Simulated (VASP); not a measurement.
# Bi2Se3 (R-3m) in VASP: notebook, part 2 of 2

VASP 6.6.1.

**4. Single point, PBEsol (strain -0.025 along x and y, +0.000 along z)**

The input, INCAR:

```
SYSTEM = Bi2Se3
ALGO = Normal
EDIFF = 1E-6
ENCUT = 500
GGA = PS
GGA_COMPAT = .FALSE.
ISIF = 2
ISMEAR = 0
LASPH = .TRUE.
LCHARG = .TRUE.
LELF = .TRUE.
LREAL = .FALSE.
LVHAR = .TRUE.
LWAVE = .FALSE.
NBANDS = 32
NELM = 120
PREC = Accurate
SIGMA = 0.03
```

The input, KPOINTS:

```
k-points
0
G
  12 12 12
  0 0 0
```

The input, POSCAR:

```
Bi2Se3
1.0
    2.0135411877      1.1625185467      9.5399067001
   -2.0135411877      1.1625185467      9.5399067001
    0.0000000000     -2.3250370935      9.5399067001
Bi Se
2 3
Direct
    0.4002583896      0.4002583896      0.4002583896
    0.5997416104      0.5997416104      0.5997416104
    0.0000000000      0.0000000000      0.0000000000
    0.2116390873      0.2116390873      0.2116390873
    0.7883609127      0.7883609127      0.7883609127
```

Potentials or basis: VASP PAW PBE potentials, release 64 (Bi_d, Se).

Command:

```console
> cat potpaw_PBE.64/Bi_d/POTCAR potpaw_PBE.64/Se/POTCAR > POTCAR
> mpirun -np 1 vasp_std > vasp.out
```

OUTCAR:

```text
SYSTEM = Bi2Se3
   EDIFF = 1E-6
   ENCUT = 500
   GGA = PS
   ISIF = 2
   ISMEAR = 0
   LASPH = .TRUE.
   LREAL = .FALSE.
   NELM = 120
   PREC = Accurate

 ion  position               nearest neighbor table
   1  0.400  0.400  0.400-   5 2.80   5 2.80   5 2.80   3 3.01   3 3.01   3 3.01
   2  0.600  0.600  0.600-   4 2.80   4 2.80   4 2.80   3 3.01   3 3.01   3 3.01
   3  0.000  0.000  0.000-   2 3.01   1 3.01   2 3.01   2 3.01   1 3.01   1 3.01
   4  0.212  0.212  0.212-   2 2.80   2 2.80   2 2.80
   5  0.788  0.788  0.788-   1 2.80   1 2.80   1 2.80

  LATTYP: Found a trigonal (rhomboedric) cell.
 ALAT       =     9.8191454482
 COS(alpha) =     0.9158985188

  Lattice vectors:

 A1 = (   2.0135411877,   1.1625185467,   9.5399067001)
 A2 = (  -2.0135411877,   1.1625185467,   9.5399067001)
 A3 = (   0.0000000000,  -2.3250370935,   9.5399067001)

Analysis of symmetry for initial positions (statically):
=====================================================================
 Subroutine PRICEL returns:
 Original cell was already a primitive cell.

[... 175 lines left out ...]
 E-fermi :   5.7026     XC(G=0):  -9.9430

 val. band max:        5.6260055606   @ k =   0.0000   0.0000   0.0000
 cond. band min:       5.7792014658   @ k =   0.0000   0.0000   0.0000
 fundamental gap:      0.1531959053
 Fermi energy:         5.7026042732

 k-point     1 :       0.0000    0.0000    0.0000
  band No.  band energies     occupation
      1     -17.5851      2.00000
      2     -17.5851      2.00000
      3     -17.5826      2.00000
      4     -17.5826      2.00000
      5     -17.5656      2.00000
      6     -17.5622      2.00000
[... 829 lines left out ...]
     31      10.2360      0.00000
     32      11.2522      0.00000

 [... further k-points ...]

------------------------ aborting loop because EDIFF is reached ----------------------------------------

  FORCE on cell =-STRESS in cart. coord.  units (eV):
  Direction    XX          YY          ZZ          XY          YZ          ZX
  --------------------------------------------------------------------------------------
  -------------------------------------------------------------------------------------
  Total        3.3901190      3.3901190      2.4766138      0.0000000     -0.0000000      0.0000000
  in kB       40.5386926     40.5386926     29.6150915      0.0000000     -0.0000000      0.0000000
  external PRESSURE =      36.8974923 kB  Pullay stress =       0.0000000 kB

 VOLUME and BASIS-vectors are now :
 -----------------------------------------------------------------------------
  energy-cutoff  :      500.00
  volume of cell :      133.98
      direct lattice vectors                 reciprocal lattice vectors
     2.013541188  1.162518547  9.539906700     0.248318735  0.143366888  0.034940943
    -2.013541188  1.162518547  9.539906700    -0.248318735  0.143366888  0.034940943
     0.000000000 -2.325037094  9.539906700     0.000000000 -0.286733777  0.034940943

 POSITION                                       TOTAL-FORCE (eV/Angst)
 -----------------------------------------------------------------------------------
      0.00000     -0.00000     11.45528         0.000000      0.000000     -0.185529
      0.00000     -0.00000     17.16444         0.000000     -0.000000      0.185529
      0.00000      0.00000      0.00000         0.000000     -0.000000      0.000000
      0.00000     -0.00000      6.05705         0.000000      0.000000     -0.377771
      0.00000     -0.00000     22.56267         0.000000     -0.000000      0.377771
 -----------------------------------------------------------------------------------
    total drift:                               -0.000000     -0.000000     -0.000000

  FREE ENERGIE OF THE ION-ELECTRON SYSTEM (eV)
  ---------------------------------------------------
  free  energy   TOTEN  =       -21.9639855229 eV

  energy  without entropy=      -21.9639854940  energy(sigma->0) =      -21.96398551
```

OSZICAR:

```text
N       E                     dE             d eps       ncg     rms          rms(c)
DAV:   1     0.468397931023E+03    0.46840E+03   -0.22456E+04 12096   0.154E+03
DAV:   2     0.328415668941E+02   -0.43556E+03   -0.41689E+03 12368   0.415E+02
DAV:   3    -0.203301690844E+02   -0.53172E+02   -0.50497E+02 15984   0.150E+02
DAV:   4    -0.225515706413E+02   -0.22214E+01   -0.22102E+01 13456   0.320E+01
DAV:   5    -0.226327767520E+02   -0.81206E-01   -0.81189E-01 17336   0.635E+00    0.530E+00
DAV:   6    -0.219720863008E+02    0.66069E+00   -0.83408E-01 17024   0.692E+00    0.337E+00
DAV:   7    -0.219634556063E+02    0.86307E-02   -0.32140E-01 14128   0.238E+00    0.165E+00
DAV:   8    -0.219643868317E+02   -0.93123E-03   -0.39807E-02 14576   0.107E+00    0.522E-01
DAV:   9    -0.219638940336E+02    0.49280E-03   -0.17750E-03 15288   0.398E-01    0.114E-01
DAV:  10    -0.219639661294E+02   -0.72096E-04   -0.10180E-03 13696   0.152E-01    0.453E-02
DAV:  11    -0.219639762421E+02   -0.10113E-04   -0.85448E-05 14648   0.603E-02    0.277E-02
DAV:  12    -0.219639851983E+02   -0.89561E-05   -0.25345E-05 12488   0.240E-02    0.663E-03
DAV:  13    -0.219639855229E+02   -0.32467E-06   -0.25552E-06 10864   0.160E-02
   1 F= -.21963986E+02 E0= -.21963986E+02  d E =-.288932E-07
```

stdout:

```text
POSCAR found type information on POSCAR BiSe
 POSCAR found :  2 types and       5 ions
 scaLAPACK will be used
 -----------------------------------------------------------------------------
|                                                                             |
|                                                                             |
|     You enforced a specific xc type in the INCAR file but a different       |
|     I HOPE YOU KNOW WHAT YOU ARE DOING!                                     |
|                                                                             |
 -----------------------------------------------------------------------------

 LDA part: xc-table for (Slater+PW92), standard interpolation
 POSCAR, INCAR and KPOINTS ok, starting setup
 FFT: planning ... GRIDC
 FFT: planning ... GRID_SOFT
 FFT: planning ... GRID
 WAVECAR not read
 entering main loop
```

Run time: 1.6 h. Hardware: 1 thread of Oxide Virtual Turin-like, shared host; peak memory 1.1 GiB.

What came out:

```
Free energy            : -21.9640 eV
Pressure               : 3.7 GPa
Largest force          : 0.378 eV/Å
Band gap on the k mesh : 0.15 eV
```

Forces in eV/Å, atoms in the order of the input:
```
Bi   0.000  0.000 -0.186
Bi   0.000  0.000  0.186
Se   0.000  0.000  0.000
Se   0.000  0.000 -0.378
Se   0.000  0.000  0.378
```

Stress tensor (GPa, compression positive):
```
4.05 0.00 0.00
0.00 4.05 0.00
0.00 0.00 2.96
```

Caveat: the cell differs from its parent crystal (strain -0.025 along x and y, +0.000 along z); the cell stands under pressure; the PAW data sets were made with another functional, which shifts forces and pressure a little; spin-orbit coupling is left out, which moves the levels of the heavy elements. A k mesh can miss the band edges.

**5. Overview**

| cell | gap on the mesh (eV) | pressure (GPa) | largest force (eV/Å) |
| --- | --- | --- | --- |
| a = 9.371 Å, angles 25.5°, 5 atoms | 0.09 | 3.7 | 0.52 |
| a = 9.863 Å, angles 25.4°, 5 atoms | 0.05 | -5.1 | 0.51 |
| a = 9.819 Å, angles 23.7°, 5 atoms | 0.15 | 3.7 | 0.38 |

Alike in all rows: task single point; level PBEsol; potentials or basis VASP PAW PBE potentials, release 64 (Bi_d, Se); no spin polarisation; k mesh 12 × 12 × 12; cutoff (eV) 500; smearing gaussian 0.03 eV.

Caveats: the PAW data sets were made with another functional, which shifts forces and pressure a little; spin-orbit coupling is left out, which moves the levels of the heavy elements; the cell stands under pressure (at least some runs); the cell stands under tension (at least some runs).

Total energies depend on the potentials used, so only differences within one code and one set of settings carry meaning.
